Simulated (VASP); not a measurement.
Wanted: the native input for a VASP 6.6.1 run.

- Task: single point
- Functional: PBE
- Potentials or basis: VASP PAW PBE potentials, release 64 (Si, Ge_d, Pt)
- Cutoff: 500 eV
- k mesh: 5 × 5 × 3
- Occupations: gaussian, width 0.2 eV
- Spin: no spin polarisation
- Dipole correction: no
- Further INCAR settings: ALGO = Normal; EDIFF = 1e-06; NBANDS = 36

The structure of SiGe3Pt lies in POSCAR:

```
SiGe3Pt
1.0
    3.9489462459      0.0000000000      0.0000000000
   -1.9744731229      3.4198877671      0.0000000000
    0.0000000000      0.0000000000      8.2082707334
Si Ge Pt
1 3 1
Direct
    0.0000000000      0.0000000000      0.5000000000
    0.6666666667      0.3333333333      0.5000000000
    0.6666666667      0.3333333333      0.8372409535
    0.6666666667      0.3333333333      0.1627590465
    0.0000000000      0.0000000000      0.0000000000
```

The cell was generated, and may not be a known phase.

The input as run:

INCAR

```
PREC = Accurate
ENCUT = 500
EDIFF = 1E-6
ISMEAR = 0
SIGMA = 0.2
LREAL = F
LASPH = T
NELM = 120
ALGO = Normal
ISIF = 2
LWAVE = F
LCHARG = F
GGA = PE
NBANDS = 36
GGA_COMPAT = F
```

KPOINTS

```
regular mesh
0
Gamma
  5 5 3
```

Potentials or basis: VASP PAW PBE potentials, release 64 (Si, Ge_d, Pt).

Launch:

```console
$ cat potpaw_PBE.64/Si/POTCAR potpaw_PBE.64/Ge_d/POTCAR potpaw_PBE.64/Pt/POTCAR > POTCAR
$ mpirun -np 1 vasp_std > vasp.out
```

Results of the run:

```
Pressure               : -0.1 GPa
Largest force          : 0.011 eV/Å
Band gap on the k mesh : zero (bands 28 and 29 overlap by 1.88 eV)
```

Caveat: the k points lie up to 0.37 Å⁻¹ apart, too coarse for converged energies and pressures of a metal; spin-orbit coupling is left out, which moves the levels of the heavy elements.

It took 74 s on 1 thread of Intel Xeon 8481C, on a shared host, peak memory 0.23 GiB.
